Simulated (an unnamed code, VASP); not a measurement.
# Ni in VASP and in the unnamed code

```
Ni
1.0
     2.26000    0.00000    0.00000
     0.00000    2.26000    0.00000
     0.00000    0.00000    2.26000
Ni
1
Direct
  0.00000 0.00000 0.00000
```

Alike in both runs: task single point; functional LDA; k mesh 23 × 23 × 23; occupations fermi-dirac, width 0.05 eV; collinear spin.

|  | VASP | unnamed code |
| --- | --- | --- |
| version | VASP 6.6.1 | unnamed code |
| potentials or method | VASP PAW LDA potentials, release 64 (Ni), cutoff 520 eV | plane waves (420 eV) with PAW, scalar-relativistic |
| valence electrons in the cell | 10 | 18 |

The unnamed code gave:

| Property | Result |
| --- | --- |
| net moment per atom (μB) | 0.46 |
| size of the moment on the site where the two differ most (μB) | 0.46 |

Question: What did VASP give for the same quantities?

Answer: net moment per atom (μB): 0.42; size of the moment on the site where the two differ most (μB): 0.42.

LDA's correlation is that of Perdew and Zunger in VASP and of Perdew and Wang (1992) in the unnamed code. Site moments also hang on the region over which each program counts them. VASP's potentials hold 10 valence electrons a cell and the unnamed code's 18, so a difference there can come from the potentials and not from the codes.
